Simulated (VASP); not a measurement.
# GeSe2 in VASP: a series of runs, part 2 of 2

VASP 6.6.1. The steps go on from the part before.

## Step 3: Single point, PBE+D3(BJ)

Input file INCAR:

```
  ALGO = Normal
  DIPOL = 0.5 0.5 0.500
  EDIFF = 1E-6
  ENCUT = 410
  GGA = PE
  GGA_COMPAT = False
  IDIPOL = 3
  ISIF = 2
  ISMEAR = 0
  IVDW = 12
  LASPH = True
  LCHARG = False
  LDIPOL = True
  LREAL = False
  LWAVE = False
  NBANDS = 20
  NELM = 120
  NELMDL = -8
  PREC = Accurate
  SIGMA = 0.1
```

Input file KPOINTS:

```
k-points
0
Gamma
  12 12 1
```

Input file POSCAR:

```
GeSe2
1.0
    3.5852105125      0.0000000000      0.0000000000
   -1.7926052563      3.1048833818      0.0000000000
    0.0000000000      0.0000000000     32.0000000000
Ge Se
1 2
Direct
    0.0000000000      0.0000000000      0.5000000000
    0.3333333333      0.6666666667      0.5476534164
    0.6666666667      0.3333333333      0.4523465836
```

Potentials or basis: VASP PAW PBE potentials, release 64 (Ge_d, Se).

Command:

```
$ cat potpaw_PBE.64/Ge_d/POTCAR potpaw_PBE.64/Se/POTCAR > POTCAR
$ mpirun -np 1 vasp_std > vasp.out
```

OUTCAR:

```text
EDIFF = 1E-6
   ENCUT = 410
   GGA = PE
   ISIF = 2
   ISMEAR = 0
   IVDW = 12
   LASPH = True
   LREAL = False
   NELM = 120
   NELMDL = -8
   PREC = Accurate
 IVDW          = 12

 ion  position               nearest neighbor table
   1  0.000  0.000  0.500-   2 2.57   3 2.57   3 2.57   2 2.57   3 2.57   2 2.57
   2  0.333  0.667  0.548-   1 2.57   1 2.57   1 2.57
   3  0.667  0.333  0.452-   1 2.57   1 2.57   1 2.57

  LATTYP: Found a hexagonal cell.
 ALAT       =     3.5852105125
 C/A-ratio  =     8.9255567807

  Lattice vectors:

 A1 = (   3.5852105125,   0.0000000000,   0.0000000000)
 A2 = (  -1.7926052563,   3.1048833818,   0.0000000000)
 A3 = (   0.0000000000,   0.0000000000,  32.0000000000)

Analysis of symmetry for initial positions (statically):
=====================================================================
 Subroutine PRICEL returns:
 Original cell was already a primitive cell.

 Routine SETGRP: Setting up the symmetry group for a
 hexagonal supercell.

 Subroutine GETGRP returns: Found 12 space group operations
 (whereof 12 operations were pure point group operations)
 out of a pool of 24 trial point group operations.

The static configuration has the point symmetry D_3d.

Analysis of symmetry for dynamics (positions and initial velocities):
=====================================================================
 Subroutine PRICEL returns:
 Original cell was already a primitive cell.

 Routine SETGRP: Setting up the symmetry group for a
 hexagonal supercell.

 Subroutine GETGRP returns: Found 12 space group operations
 (whereof 12 operations were pure point group operations)
 out of a pool of 24 trial point group operations.

The dynamic configuration has the point symmetry D_3d.

 Subroutine INISYM returns: Found 12 space group operations
 (whereof 12 operations are pure point group operations),
 and found     1 'primitive' translations

----------------------------------------------------------------------------------------

                                     Primitive cell

  volume of cell :     356.2131

  direct lattice vectors                    reciprocal lattice vectors
     3.585210512  0.000000000  0.000000000     0.278923649  0.161036644  0.000000000
    -1.792605256  3.104883382  0.000000000     0.000000000  0.322073288  0.000000000
     0.000000000  0.000000000 32.000000000     0.000000000  0.000000000  0.031250000

  length of vectors
     3.585210512  3.585210513 32.000000000     0.322073288  0.322073288  0.031250000

  position of ions in fractional coordinates (direct lattice)
     0.000000000  0.000000000  0.500000000
     0.333333333  0.666666667  0.547653416
     0.666666667  0.333333333  0.452346584

  ion indices of the primitive-cell ions
   primitive index   ion index
                 1           1
                 2           2
                 3           3

----------------------------------------------------------------------------------------

 KPOINTS: k-points

Automatic generation of k-mesh.
 Grid dimensions read from file:
 generate k-points for:   12   12    1

 Generating k-lattice:

[... 19 lines left out ...]
  0.083333  0.000000  0.000000      6.000000
  0.166667  0.000000  0.000000      6.000000
  0.250000  0.000000  0.000000      6.000000
  0.333333  0.000000  0.000000      6.000000
  0.416667  0.000000  0.000000      6.000000
[... 11 lines left out ...]
  0.333333  0.250000  0.000000     12.000000
  0.333333  0.333333  0.000000      2.000000
   k-points           NKPTS =     19   k-points in BZ     NKDIM =     19   number of bands    NBANDS=     20
   number of dos      NEDOS =    301   number of ions     NIONS =      3
   total plane-waves  NPLWV = 124416
   dimension x,y,z NGX =    24 NGY =   24 NGZ =  216
   dimension x,y,z NGXF=    48 NGYF=   48 NGZF=  432
   ions per type =               1   2
   NGX,Y,Z   is equivalent  to a cutoff of  11.13, 11.13, 11.22 a.u.
   NGXF,Y,Z  is equivalent  to a cutoff of  22.26, 22.26, 22.44 a.u.
 SYSTEM =  unknown system
   PREC   = accura    normal or accurate (medium, high low for compatibility)
   ISTART =      0    job   : 0-new  1-cont  2-samecut
   ICHARG =      2    charge: 1-file 2-atom 10-const
   ISPIN  =      1    spin polarized calculation?
   LNONCOLLINEAR =      F non collinear calculations
   LSORBIT =      F    spin-orbit coupling
   LASPH  =      T    aspherical Exc in radial PAW
   ENCUT  =  410.0 eV  30.13 Ry    5.49 a.u.   5.92  5.92 52.83*2*pi/ulx,y,z
   NELM   =    120;   NELMIN=  2; NELMDL= -8     # of ELM steps
   EDIFF  = 0.1E-05   stopping-criterion for ELM
   LREAL  =      F    real-space projection
   EDIFFG = 0.1E-04   stopping-criterion for IOM
   NSW    =      0    number of steps for IOM
   IBRION =     -1    ionic relax: 0-MD 1-quasi-New 2-CG
   NFREE  =      0    steps in history (QN), initial steepest desc. (CG)
   ISIF   =      2    stress and relaxation
   ISYM   =      2    0-nonsym 1-usesym 2-fastsym
   POTIM  = 0.5000    time-step for ionic-motion
   TEBEG  =    0.0;   TEEND  =   0.0 temperature during run
   PSTRESS=    0.0 pullay stress
   NELECT =      26.0000    total number of electrons
   NUPDOWN=      -1.0000    fix difference up-down
   EMIN   =  10.00;   EMAX   =-10.00  energy-range for DOS
   EFERMI =   0.00;   METHOD = LEGACY
   ISMEAR =     0;   SIGMA  =   0.10  broadening in eV -4-tet -1-fermi 0-gaus
   EFERMI_NEDOS =   21; number of points for ismear=-14 and -15
   IALGO  =     38    algorithm
   IMIX   =      4    mixing-type and parameters
     AMIX     =   0.40;   BMIX     =  1.00
     AMIX_MAG =   1.60;   BMIX_MAG =  1.00
  volume/ion in A,a.u.               =     118.74       801.28
  Fermi-wavevector in a.u.,A,eV,Ry     =   0.684168  1.292890  6.368691  0.468086
  Thomas-Fermi vector in A             =   1.763743
   LORBIT       =      0    0 simple, 1 ext, 2 COOP (PROOUT), +10 PAW based schemes
   GGA     = PE    functional components
   LHFCALC =     F    Hartree Fock is set to
   AEXX    =    0.0000 exact exchange contribution
   IVDW    =    12    specifies the selected vdW correction
   LEPSILON=     F    determine dielectric tensor
   LRPA    =     F    only Hartree local field effects (RPA)
 non-spin polarized calculation
 Gauss-broadening in eV      SIGMA  =   0.10
  energy-cutoff  :      410.00
  volume of cell :      356.21
 maximum number of plane-waves:      6755
 NGX is ok and might be reduce to    24
   NGX = 11   NGY = 11   NGZ =105

 dipolmoment           0.000000      0.000000      0.000000 electrons x Angstroem

 number of electron      26.0000041 magnetization

 dipolmoment           0.000000      0.000000     -0.000000 electrons x Angstroem

 Free energy of the ion-electron system (eV)
  ---------------------------------------------------
  ext. energy  EPLUGINS =         0.00000000
  ---------------------------------------------------
  free energy    TOTEN  =       -11.88509797 eV

  energy without entropy =      -11.87801348  energy(sigma->0) =      -11.88155573

 E-fermi :  -3.6984     XC(G=0):  -2.2214

 val. band max:       -3.7184692564   @ k =   0.0833   0.0000   0.0000
 cond. band min:      -3.6584829515   @ k =   0.4167   0.0000   0.0000
 fundamental gap:      0.0599863049
 Fermi energy:        -3.6984095402

 k-point     1 :       0.0000    0.0000    0.0000
  band No.  band energies     occupation
      1     -28.5087      2.00000
      2     -28.5087      2.00000
      3     -28.4829      2.00000
      4     -28.4829      2.00000
      5     -28.4815      2.00000
      6     -18.4352      2.00000
[... 426 lines left out ...]
     19       5.3991      0.00000
     20       5.3996      0.00000

------------------------ aborting loop because EDIFF is reached ----------------------------------------

 vacuum level on the upper side and lower side of the slab       (xc-potential included)        -0.007        -0.007

 Edisp (eV)   -0.76340

 E8    (eV) :    -0.3440

  FORCE on cell =-STRESS in cart. coord.  units (eV):
  Direction    XX          YY          ZZ          XY          YZ          ZX
  --------------------------------------------------------------------------------------
  -------------------------------------------------------------------------------------
  Total      -0.01492    -0.01492    -0.14984     0.00000     0.00000    -0.00000
  in kB      -0.06712    -0.06712    -0.67396     0.00000     0.00000    -0.00000
  external pressure =       -0.27 kB  Pullay stress =        0.00 kB

 VOLUME and BASIS-vectors are now :
 -----------------------------------------------------------------------------
  energy-cutoff  :      410.00
  volume of cell :      356.21
      direct lattice vectors                 reciprocal lattice vectors
     3.585210512  0.000000000  0.000000000     0.278923649  0.161036644  0.000000000
    -1.792605256  3.104883382  0.000000000     0.000000000  0.322073288  0.000000000
     0.000000000  0.000000000 32.000000000     0.000000000  0.000000000  0.031250000

 POSITION                                       TOTAL-FORCE (eV/Angst)
 -----------------------------------------------------------------------------------
      0.00000      0.00000     16.00000        -0.000000      0.000000     -0.000000
     -0.00000      2.06992     17.52491         0.000000      0.000000     -0.027182
      1.79261      1.03496     14.47509        -0.000000      0.000000      0.027182
 -----------------------------------------------------------------------------------
    total drift:                               -0.000000      0.000000      0.000000

  FREE ENERGIE OF THE ION-ELECTRON SYSTEM (eV)
  ---------------------------------------------------
  free  energy   TOTEN  =       -12.6484977728 eV

  energy  without entropy=      -12.6414132866  energy(sigma->0) =      -12.64495553

 vacuum level on the upper side and lower side of the slab         1.798         1.798
```

OSZICAR:

```text
N       E                     dE             d eps       ncg     rms          rms(c)
DAV:   1     0.170390121973E+03    0.17039E+03   -0.99064E+03   864   0.982E+02
DAV:   2     0.103624593824E+02   -0.16003E+03   -0.15401E+03  1024   0.210E+02
DAV:   3    -0.112980219192E+02   -0.21660E+02   -0.21572E+02  1044   0.960E+01
DAV:   4    -0.120060427742E+02   -0.70802E+00   -0.70656E+00  1056   0.225E+01
[... 14 lines left out ...]
DAV:  19    -0.118850839622E+02   -0.36728E-04   -0.70196E-07   812   0.581E-03    0.111E-03
DAV:  20    -0.118850907108E+02   -0.67486E-05   -0.68164E-08   900   0.111E-03    0.921E-04
DAV:  21    -0.118850959094E+02   -0.51986E-05   -0.12094E-07   784   0.159E-03    0.262E-04
DAV:  22    -0.118850972964E+02   -0.13870E-05   -0.16302E-08   804   0.615E-04    0.943E-05
DAV:  23    -0.118850979704E+02   -0.67399E-06   -0.99080E-09   744   0.405E-04
   1 F= -.12648498E+02 E0= -.12644956E+02  d E =-.708449E-02
```

It took 4 min on 1 thread of Intel Xeon 8259CL, shared host; peak memory 0.39 GiB.

What came out:

```yaml
Free_energy: -12.6485 eV
Largest_force: 0.027 eV/Å
Band_gap_on_the_k_mesh: zero (band 13 reaches -3.72 eV, above the bottom of band 14 at -3.80 eV)
Dispersion_energy_per_atom: -0.254 eV
```

Forces in eV/Å, atoms in the order of the input:
```
Ge   0.000  0.000  0.000
Se   0.000  0.000 -0.027
Se   0.000  0.000  0.027
```

## Step 4: Single point, PBE+D3(BJ)

Input file INCAR:

```
  PREC = Accurate
  ENCUT = 410
  EDIFF = 1E-6
  ISMEAR = 0
  SIGMA = 0.1
  LREAL = F
  LASPH = T
  NELM = 120
  ALGO = Normal
  ISIF = 2
  LWAVE = F
  LCHARG = F
  LDIPOL = T
  IDIPOL = 3
  DIPOL = 0.5 0.5 0.500
  GGA = PE
  IVDW = 12
  NBANDS = 20
  GGA_COMPAT = F
  NELMDL = -8
```

Input file KPOINTS:

```
regular mesh
0
Gamma
  12 12 1
```

Input file POSCAR:

```
GeSe2
1.0
    3.5879207745      0.0000000000      0.0000000000
   -1.7939603873      3.1072305375      0.0000000000
    0.0000000000      0.0000000000     32.0000000000
Ge Se
1 2
Direct
    0.0000000000      0.0000000000      0.5000000000
    0.3333333333      0.6666666667      0.5474869107
    0.6666666667      0.3333333333      0.4525130893
```

Command:

```
$ cat potpaw_PBE.64/Ge_d/POTCAR potpaw_PBE.64/Se/POTCAR > POTCAR
$ mpirun -np 1 vasp_std > vasp.out
```

Wall time 3.8 min (1 thread of Intel Xeon 8259CL, shared host); peak memory 0.39 GiB.

The run converged. Its results:

| Quantity | Value |
| --- | --- |
| Free energy | -12.6486 eV |
| Largest force | 0.020 eV/Å |
| Band gap on the k mesh | zero (band 13 reaches -3.74 eV, above the bottom of band 14 at -3.81 eV) |
| Dispersion energy per atom | -0.254 eV |

Forces on the atoms (eV/Å):
```
Ge   0.000  0.000  0.000
Se   0.000  0.000  0.020
Se   0.000  0.000 -0.020
```

Levels at points of the mesh, in eV from the Fermi level:
| k point | band 9 | band 10 | band 11 | band 12 | band 13 | band 14 | band 15 | band 16 | band 17 | band 18 |
| --- | --- | --- | --- | --- | --- | --- | --- | --- | --- | --- |
| (0.00, 0.00, 0.00) | -1.72 | -0.59 | -0.59 | -0.14 | -0.14 | 1.22 | 3.22 | 4.10 | 4.10 | 5.06 |
| (0.50, 0.00, 0.00) | -5.38 | -2.95 | -2.73 | -1.25 | -0.56 | -0.09 | 3.94 | 4.94 | 5.24 | 5.41 |

## Step 5: Summary

| cell | k mesh | gap on the mesh (eV) | largest force (eV/Å) |
| --- | --- | --- | --- |
| a = 3.585, b = 3.585, c = 32.000 Å, angles 90.0, 90.0, 120.0°, 3 atoms | 6 × 6 × 1 | none | 0.02 |
| a = 3.585, b = 3.585, c = 32.000 Å, angles 90.0, 90.0, 120.0°, 3 atoms | 12 × 12 × 1 | none | 0.03 |
| a = 3.588, b = 3.588, c = 32.000 Å, angles 90.0, 90.0, 120.0°, 3 atoms | 12 × 12 × 1 | none | 0.02 |

Alike in all rows: task single point; level PBE+D3(BJ); potentials or basis VASP PAW PBE potentials, release 64 (Ge_d, Se); no spin polarisation; cutoff (eV) 410; smearing gaussian 0.1 eV.

Absolute energies hang on the potentials; compare differences alone.
